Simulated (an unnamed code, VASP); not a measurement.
**Sc in VASP and in the unnamed code**

```
Sc
1.0
     3.29122    0.00000    0.00000
    -1.64561    2.85028    0.00000
     0.00000    0.00000    5.33257
Sc
2
Direct
  0.33333 0.66667 0.25000
  0.66667 0.33333 0.75000
```

Alike in both runs: task relaxation of cell and atoms; functional r2SCAN; k mesh 12 × 12 × 8; occupations gaussian, width 0.1 eV; no spin polarisation.

```csv
,VASP,unnamed code
version,VASP 6.6.1,unnamed code
potentials or method,"VASP PAW PBE potentials, release 64 (Sc_sv)","scalar-relativistic, plane waves, PAW"
plane-wave cutoff (eV),600,500
valence electrons in the cell,22,22
```

The unnamed code gave:

```
gap on the k mesh at the Fermi level, each at its own relaxed structure (eV)  : none
relaxed volume (Å³/atom)                                                      : 24.94
relaxed length of the cell vector where the two differ most in proportion (Å) : 5.191
```

Estimate VASP's values.

gap on the k mesh at the Fermi level, each at its own relaxed structure (eV): none; relaxed volume (Å³/atom): 25.00; relaxed length of the cell vector where the two differ most in proportion (Å): 5.196.

VASP's potentials were made for PBE, not for r2SCAN. A gap of «none» marks a metal or a gap that the smearing closes.

Time and hardware:

- unnamed code: 13 s of wall time on 4 threads of an Arm Neoverse V2, started by `dft run input.yaml --threads 4 --pin off --max-ram 10240MiB --backend cpu --events-out ev --progress --plain --runs-dir out`.

Each run was timed once on a shared host, so it is rough. The unnamed code's time covers its whole relaxation, of 6 steps. The unnamed code was a development build.
